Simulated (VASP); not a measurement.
A run of VASP 6.6.1:

INCAR

```
SYSTEM = Si30B
ALGO = Normal ; EDIFF = 1E-6
ENCUT = 420 ; GGA = PE
GGA_COMPAT = .FALSE. ; ISIF = 2
ISMEAR = -1 ; ISPIN = 2
LASPH = .TRUE. ; LCHARG = .TRUE.
LELF = .TRUE. ; LORBIT = 11
LREAL = Auto ; LVHAR = .TRUE.
LWAVE = .FALSE. ; MAGMOM = 0.01 0 0 0.01 0.01 0.01 0.01 0.01 0.01 0 0 0.01 0 0.01 0 0.01 0.01 0 0 0.01 0.01 0.01 0.17 0 0.01 0 0 0.01 0 0.01 0.04
NBANDS = 86 ; NELM = 200
NUPDOWN = 1.0 ; PREC = Accurate
SIGMA = 0.01
```

Contents of KPOINTS:

```
k-points
0
G
  1 1 1
  0 0 0
```

File POSCAR:

```
Si30B
1.0
   -5.4697269700      5.4697269700      5.4697269700
    5.4697269700     -5.4697269700      5.4697269700
    5.4697269700      5.4697269700     -5.4697269700
Si B
30 1
Direct
    0.0025628336      0.0067723673      0.2485454955
    0.0038620758      0.2517518713      0.0056254179
    0.0126235734      0.5042502149      0.7401094282
    0.0025272742      0.7517547078      0.4999449726
    0.2530326482      0.0067177028      0.0052520903
    0.2533752613      0.2580451470      0.7520035319
    0.2475983733      0.7424630191      0.2521466807
    0.4962864719     -0.0095730555      0.7483317764
    0.4891074115      0.2675788038      0.5017190099
    0.5075845678      0.5088819817      0.2847166794
    0.4978962414      0.7461417220     -0.0047411873
    0.7455372128      0.0108276885      0.5001012875
    0.7713625421      0.2640213137      0.2594392751
    0.7488909451      0.5019860251     -0.0051595811
    0.7198458025      0.7231942329      0.7153421042
   -0.0034426764      0.0049388206      0.4998180924
    0.0486299410      0.2811494995      0.2809349550
    0.0004300946      0.4976727385     -0.0101936532
   -0.0061486616      0.7488382916      0.7453095049
    0.2471544754     -0.0038149985      0.2502354336
    0.2573207050      0.2604675714      0.0123986993
    0.2686135904      0.4997390208      0.7194302424
    0.2563532892      0.7233311684      0.4999219367
    0.5094569647      0.0062224312      0.0087676223
    0.4964597895      0.2453327209      0.7507613310
    0.4990543431      0.7490959828      0.2546599689
    0.7443178649     -0.0066624898      0.7443171336
    0.7468695462      0.2659881394      0.4996064730
    0.7496764505      0.5034328066      0.2527627992
    0.7439996589      0.7476420711     -0.0131971852
    0.2810430956      0.4925214759      0.5014760362
```

Potentials or basis: VASP PAW PBE potentials, release 64 (Si, B).

Launch:

```sh
$ cat potpaw_PBE.64/Si/POTCAR potpaw_PBE.64/B/POTCAR > POTCAR
$ mpirun -np 1 vasp_gam > vasp.out
```

Hardware: 1 thread of Intel Xeon 8481C, on a shared host.

Estimate the wall time of this run.

Wall time 3.5 min on 1 thread of Intel Xeon 8481C, on a shared host, peak memory 0.73 GiB. Counts: scf iterations 17, k points 1.
